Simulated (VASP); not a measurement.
A run of VASP 6.6.1 is set up as follows.

The input INCAR:

```
SYSTEM = Al2O3
PREC = Accurate
ENCUT = 600
EDIFF = 1E-6
ISMEAR = 0
SIGMA = 0.01
LREAL = .FALSE.
LASPH = .TRUE.
NELM = 120
ALGO = Normal
ISIF = 2
LWAVE = .FALSE.
LCHARG = .FALSE.
NBANDS = 35
GGA_COMPAT = .FALSE.
```

File KPOINTS:

```
regular mesh
0
G
  4 4 4
  0 0 0
```

POSCAR

```
Al2O3
1.0
    2.3988000100      1.3849478300      4.4627087000
   -2.3988000100      1.3849478300      4.4627087000
    0.0000000000     -2.7698956700      4.4627087000
Al O
4 6
Direct
    0.0000000000      0.0000000000      0.0000000000
    0.5000000000      0.5000000000      0.5000000000
    0.6931981500      0.6931981500      0.6931981500
    0.3068018500      0.3068018500      0.3068018500
    0.3960377100      0.1079725200      0.7203614700
    0.8920274800      0.2796385300      0.6039622900
    0.2796385300      0.6039622900      0.8920274800
    0.7203614700      0.3960377100      0.1079725200
    0.1079725200      0.7203614700      0.3960377100
    0.6039622900      0.8920274800      0.2796385300
```

Potentials or basis: VASP PAW LDA potentials, release 64 (Al, O).

Launch:

```bash
$ cat potpaw_LDA.64/Al/POTCAR potpaw_LDA.64/O/POTCAR > POTCAR
$ mpirun -np 1 vasp_std > vasp.out
```

Problem. Predict the band gap on the k mesh.

Solution. 6.00 eV (least direct gap 6.01 eV).

Problem. What does it give for the largest force?

Solution. 0.076 eV/Å.

Problem. Estimate the pressure.

Solution. -3.4 GPa.

Stress tensor (GPa, compression positive):
```
-3.49  0.00  0.00
 0.00 -3.49  0.00
 0.00  0.00 -3.32
```

Caveat: the cell stands under tension. A k mesh can miss the band edges.

Time and hardware: the LDA single point behind this (10 atoms in its input) took 59 s (wall time) on one MPI rank of Intel Xeon 8481C. The host was shared with other jobs.
